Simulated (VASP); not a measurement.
# CuO in VASP: single point with PBEsol

Aim: the single point of CuO with PBEsol.

All numbers are computed with VASP 6.6.1; they aren't measurements. Logs are shortened: lines on timing, memory, paths and dates and some standing lists are left out, and cuts for length are marked.

## Step 1: The cell of the first run

The typed cell holds 8 atoms: a = 2.959 Å, b = 5.917 Å, c = 6.112 Å, α = 112.85°, β = 118.75°, γ = 91.16°.

## Step 2: Single point, PBEsol

INCAR reads:

```
PREC     = Accurate       # precision mode
ENCUT    = 520            # plane-wave cutoff, eV
EDIFF    = 1E-6           # SCF threshold, eV
ISMEAR   = -1             # smearing method
SIGMA    = 0.05           # smearing width, eV
LREAL    = F              # projectors in reciprocal space
LASPH    = T              # aspherical terms in the spheres
NELM     = 60             # most SCF steps
ALGO     = Normal         # electronic algorithm
ISIF     = 2              # what is computed and relaxed
LWAVE    = F              # write WAVECAR
LCHARG   = F              # write CHGCAR
GGA      = PS             # functional
NBANDS   = 44             # bands
```

KPOINTS reads:

```
Automatic mesh
0
Gamma
  9 5 5
```

POSCAR reads:

```
CuO
1.0
    2.0718793793     -2.1036660999      0.1917500813
   -1.5471643502     -1.8480176187     -5.4038533813
    1.7406526767      5.8577269542      0.0968185963
Cu O
4 4
Direct
    0.2499828264      0.9999762142      0.2499877925
    0.7500224292      0.0000210959      0.7500104465
    0.2500052809      0.5000037935      0.7500146364
    0.7499801684      0.5000027896      0.2499894190
    0.6359169861      0.7634693033      0.1317554605
    0.4300180140      0.6698459033      0.5845276125
    0.0700198317      0.3301830017     -0.0845127383
    0.8640544634      0.2364978985      0.3682273710
```

Potentials or basis: VASP PAW PBE potentials, release 64 (Cu, O).

The run is started by

```console
$ cat potpaw_PBE.64/Cu/POTCAR potpaw_PBE.64/O/POTCAR > POTCAR
$ mpirun -np 1 vasp_std > vasp.out
```

OUTCAR:

```text
PREC = Accurate
   ENCUT = 520
   EDIFF = 1E-6
   ISMEAR = -1
   LREAL = F
   LASPH = T
   NELM = 60
   ISIF = 2
   GGA = PS

 ion  position               nearest neighbor table
   1  0.250  1.000  0.250-   5 1.91   8 1.91   5 1.96   8 1.96   2 2.68   2 2.68
   2  0.750  0.000  0.750-   7 1.79   6 1.79   1 2.68   1 2.68
   3  0.250  0.500  0.750-   7 1.90   6 1.90   5 1.93   8 1.93   4 2.68   4 2.68
   4  0.750  0.500  0.250-   7 1.90   6 1.90   5 1.93   8 1.93   3 2.68   3 2.68
   5  0.636  0.763  0.132-   1 1.91   3 1.93   4 1.93   1 1.96
   6  0.430  0.670  0.585-   2 1.79   3 1.90   4 1.90
   7  0.070  0.330  0.915-   2 1.79   3 1.90   4 1.90
   8  0.864  0.236  0.368-   1 1.91   3 1.93   4 1.93   1 1.96

  LATTYP: Found a triclinic cell.
 ALAT       =     5.9169686506
 B/A-ratio  =     0.9055861524
 C/A-ratio  =     0.5000638000
 COS(alpha) =     0.0036045858
 COS(beta)  =     0.0202264955
 COS(gamma) =     0.4540466427

  Lattice vectors:

 A1 = (  -1.5471643502,  -1.8480176187,  -5.4038533813)
 A2 = (  -3.8125320560,  -3.7540608543,  -0.2885686776)
 A3 = (  -2.0718793793,   2.1036660999,  -0.1917500813)

Analysis of symmetry for initial positions (statically):
=====================================================================
 Subroutine PRICEL returns:
 Original cell was already a primitive cell.

 Routine SETGRP: Setting up the symmetry group for a
 triclinic supercell.

 Subroutine GETGRP returns: Found  1 space group operations
 (whereof  1 operations were pure point group operations)
 out of a pool of  2 trial point group operations.

The static configuration has the point symmetry C_1 .

Analysis of symmetry for dynamics (positions and initial velocities):
=====================================================================
 Subroutine PRICEL returns:
 Original cell was already a primitive cell.

 Routine SETGRP: Setting up the symmetry group for a
 triclinic supercell.

 Subroutine GETGRP returns: Found  1 space group operations
 (whereof  1 operations were pure point group operations)
 out of a pool of  2 trial point group operations.

The dynamic configuration has the point symmetry C_1 .

 Subroutine INISYM returns: Found  1 space group operations
 (whereof  1 operations are pure point group operations),
 and found     1 'primitive' translations

----------------------------------------------------------------------------------------

                                     Primitive cell

  volume of cell :      83.5646

  direct lattice vectors                    reciprocal lattice vectors
     2.071879379 -2.103666100  0.191750081     0.376659005 -0.110769786 -0.069959128
    -1.547164350 -1.848017619 -5.403853381     0.015878649 -0.001593663 -0.189054308
     1.740652677  5.857726954  0.096818596     0.140277758  0.130431522 -0.084767751

  length of vectors
     2.958861828  5.916968651  6.111645495     0.398793469  0.189726653  0.209465517

  position of ions in fractional coordinates (direct lattice)
     0.249982826  0.999976214  0.249987793
     0.750022429  0.000021096  0.750010446
     0.250005281  0.500003793  0.750014636
     0.749980168  0.500002790  0.249989419
     0.635916986  0.763469303  0.131755461
     0.430018014  0.669845903  0.584527612
     0.070019832  0.330183002  0.915487262
     0.864054463  0.236497898  0.368227371

  ion indices of the primitive-cell ions
   primitive index   ion index
                 1           1
                 2           2
                 3           3
                 4           4
                 5           5
                 6           6
                 7           7
                 8           8

----------------------------------------------------------------------------------------

 KPOINTS: Automatic mesh

Automatic generation of k-mesh.
 Grid dimensions read from file:
 generate k-points for:    9    5    5

 Generating k-lattice:

  Cartesian coordinates                     Fractional coordinates (reciprocal lattice)
     0.041851001 -0.012307754 -0.007773236     0.111111111  0.000000000 -0.000000000
     0.003175730 -0.000318733 -0.037810862    -0.000000000  0.200000000 -0.000000000
     0.028055552  0.026086304 -0.016953550     0.000000000  0.000000000  0.200000000

  Length of vectors
     0.044310385  0.037945331  0.041893103

  Shift w.r.t. Gamma in fractional coordinates (k-lattice)
     0.000000000  0.000000000  0.000000000

 Subroutine IBZKPT returns following result:
 ===========================================

 Found    113 irreducible k-points:

 Following reciprocal coordinates:
            Coordinates               Weight
  0.000000  0.000000  0.000000      1.000000
  0.111111  0.000000  0.000000      2.000000
  0.222222 -0.000000  0.000000      2.000000
  0.333333  0.000000  0.000000      2.000000
  0.444444 -0.000000  0.000000      2.000000
 -0.000000  0.200000 -0.000000      2.000000
[... 16 lines left out ...]
 -0.111111  0.400000  0.000000      2.000000
  0.000000 -0.000000  0.200000      2.000000
 [... further k-points ...]
   k-points           NKPTS =    113   k-points in BZ     NKDIM =    113   number of bands    NBANDS=     44
   number of dos      NEDOS =    301   number of ions     NIONS =      8
   total plane-waves  NPLWV =  55296
   dimension x,y,z NGX =    24 NGY =   48 NGZ =   48
   dimension x,y,z NGXF=    48 NGYF=   96 NGZF=   96
   ions per type =               4   4
   NGX,Y,Z   is equivalent  to a cutoff of  13.48, 13.49, 13.06 a.u.
   NGXF,Y,Z  is equivalent  to a cutoff of  26.97, 26.97, 26.11 a.u.
 SYSTEM =  unknown system
   PREC   = accura    normal or accurate (medium, high low for compatibility)
   ISTART =      0    job   : 0-new  1-cont  2-samecut
   ICHARG =      2    charge: 1-file 2-atom 10-const
   ISPIN  =      1    spin polarized calculation?
   LNONCOLLINEAR =      F non collinear calculations
   LSORBIT =      F    spin-orbit coupling
   LASPH  =      T    aspherical Exc in radial PAW
   ENCUT  =  520.0 eV  38.22 Ry    6.18 a.u.   5.50 11.00 11.36*2*pi/ulx,y,z
   NELM   =     60;   NELMIN=  2; NELMDL= -5     # of ELM steps
   EDIFF  = 0.1E-05   stopping-criterion for ELM
   LREAL  =      F    real-space projection
   EDIFFG = 0.1E-04   stopping-criterion for IOM
   NSW    =      0    number of steps for IOM
   IBRION =     -1    ionic relax: 0-MD 1-quasi-New 2-CG
   NFREE  =      0    steps in history (QN), initial steepest desc. (CG)
   ISIF   =      2    stress and relaxation
   ISYM   =      2    0-nonsym 1-usesym 2-fastsym
   POTIM  = 0.5000    time-step for ionic-motion
   TEBEG  =    0.0;   TEEND  =   0.0 temperature during run
   PSTRESS=    0.0 pullay stress
   NELECT =      68.0000    total number of electrons
   NUPDOWN=      -1.0000    fix difference up-down
   EMIN   =  10.00;   EMAX   =-10.00  energy-range for DOS
   EFERMI =   0.00;   METHOD = LEGACY
   ISMEAR =    -1;   SIGMA  =   0.05  broadening in eV -4-tet -1-fermi 0-gaus
   EFERMI_NEDOS =   21; number of points for ismear=-14 and -15
   IALGO  =     38    algorithm
   IMIX   =      4    mixing-type and parameters
     AMIX     =   0.40;   BMIX     =  1.00
     AMIX_MAG =   1.60;   BMIX_MAG =  1.00
  volume/ion in A,a.u.               =      10.45        70.49
  Fermi-wavevector in a.u.,A,eV,Ry     =   1.528400  2.888257 31.783287  2.336006
  Thomas-Fermi vector in A             =   2.636164
   LORBIT       =      0    0 simple, 1 ext, 2 COOP (PROOUT), +10 PAW based schemes
   GGA     = PS    functional components
   LHFCALC =     F    Hartree Fock is set to
   AEXX    =    0.0000 exact exchange contribution
   IVDW    =     0    specifies the selected vdW correction
   LEPSILON=     F    determine dielectric tensor
   LRPA    =     F    only Hartree local field effects (RPA)
 non-spin polarized calculation
  energy-cutoff  :      520.00
  volume of cell :       83.56
 maximum number of plane-waves:      2267
 NGX is ok and might be reduce to    24

 number of electron      68.0000007 magnetization

 Free energy of the ion-electron system (eV)
  ---------------------------------------------------
  ext. energy  EPLUGINS =         0.00000000
  ---------------------------------------------------
  free energy    TOTEN  =       -42.37470726 eV

  energy without entropy =      -42.33786257  energy(sigma->0) =      -42.35628492

 E-fermi :   5.0656     XC(G=0): -11.9647

 val. band max:        5.0599268229   @ k =  -0.4444   0.4000  -0.0000
 cond. band min:       5.0716430557   @ k =   0.2222  -0.0000   0.0000
 fundamental gap:      0.0117162328
 Fermi energy:         5.0656203194

 k-point     1 :       0.0000    0.0000    0.0000
  band No.  band energies     occupation
      1     -14.8244      2.00000
      2     -13.5523      2.00000
      3     -13.5204      2.00000
      4     -13.2399      2.00000
      5      -3.2686      2.00000
      6      -2.0285      2.00000
[... 36 lines left out ...]
     43      13.6285      0.00000
     44      17.9608      0.00000

 k-point     2 :       0.1111    0.0000    0.0000
  band No.  band energies     occupation
      1     -14.7188      2.00000
      2     -13.6214      2.00000
      3     -13.4143      2.00000
      4     -13.2421      2.00000
      5      -3.0798      2.00000
      6      -1.8345      2.00000
[... 36 lines left out ...]
     43      14.2197      0.00000
     44      17.4847      0.00000

 k-point     3 :       0.2222   -0.0000    0.0000
  band No.  band energies     occupation
      1     -14.4402      2.00000
      2     -13.6640      2.00000
      3     -13.2766      2.00000
      4     -13.2405      2.00000
      5      -2.5798      2.00000
      6      -1.5943      2.00000
[... 976 lines left out ...]
     43      15.2340      0.00000
     44      16.4906      0.00000

 k-point    24 :       0.0000   -0.0000    0.2000
  band No.  band energies     occupation
      1     -14.7376      2.00000
      2     -13.7336      2.00000
      3     -13.4311      2.00000
      4     -13.2659      2.00000
      5      -3.0841      2.00000
      6      -1.7818      2.00000
[... 36 lines left out ...]
     43      14.4839      0.00000
     44      17.4255      0.00000

 [... further k-points ...]

------------------------ aborting loop because EDIFF is reached ----------------------------------------

  FORCE on cell =-STRESS in cart. coord.  units (eV):
  Direction    XX          YY          ZZ          XY          YZ          ZX
  --------------------------------------------------------------------------------------
  -------------------------------------------------------------------------------------
  Total        0.3113864      0.3028699      0.6685519      0.0401141      0.1904461     -0.2275020
  in kB        5.9701827      5.8068976     12.8180850      0.7691035      3.6514057     -4.3618759
  external PRESSURE =       8.1983884 kB  Pullay stress =       0.0000000 kB

 VOLUME and BASIS-vectors are now :
 -----------------------------------------------------------------------------
  energy-cutoff  :      520.00
  volume of cell :       83.56
      direct lattice vectors                 reciprocal lattice vectors
     2.071879379 -2.103666100  0.191750081     0.376659005 -0.110769786 -0.069959128
    -1.547164350 -1.848017619 -5.403853381     0.015878649 -0.001593663 -0.189054308
     1.740652677  5.857726954  0.096818596     0.140277758  0.130431522 -0.084767751

 POSITION                                       TOTAL-FORCE (eV/Angst)
 -----------------------------------------------------------------------------------
     -0.59405     -0.90949     -5.33159         0.000116     -0.000021     -0.001174
      2.85943      2.81552      0.21632        -0.000269      0.000166      0.001197
      1.04991      2.94344     -2.58139        -0.001713     -0.003033      0.000454
      1.21543     -1.03735     -2.53393         0.002962      0.001547      0.000661
      0.36567     -1.97687     -3.99098        -0.005826      0.008882     -0.023794
      0.87204      1.28150     -3.48070         0.025179     -0.027766      0.041290
      1.22777      4.60519     -1.68220        -0.026705      0.029205     -0.039962
      2.06527     -0.09776     -1.07667         0.006257     -0.008980      0.021328
 -----------------------------------------------------------------------------------
    total drift:                               -0.000026      0.000046     -0.000034

  FREE ENERGIE OF THE ION-ELECTRON SYSTEM (eV)
  ---------------------------------------------------
  free  energy   TOTEN  =       -42.3747072584 eV

  energy  without entropy=      -42.3378625740  energy(sigma->0) =      -42.35628492
```

It took 13 min on 1 thread of Intel Xeon Platinum 8375C at 2.90GHz (Ice Lake), shared host; peak memory 0.42 GiB.

Results:

```
Free energy            : -42.3747 eV
Pressure               : 0.8 GPa
Largest force          : 0.056 eV/Å
Band gap on the k mesh : zero (bands 34 and 35 overlap by 0.78 eV)
```

Forces in eV/Å, atoms in the order of the input:
```
Cu   0.000  0.000 -0.001
Cu   0.000  0.000  0.001
Cu  -0.002 -0.003  0.000
Cu   0.003  0.002  0.001
O   -0.006  0.009 -0.024
O    0.025 -0.028  0.041
O   -0.027  0.029 -0.040
O    0.006 -0.009  0.021
```

Caveat: the PAW data sets were made with another functional, which shifts forces and pressure a little; semilocal functionals often make such compounds metallic where correlation or magnetic order opens a gap, which also shifts bond lengths.
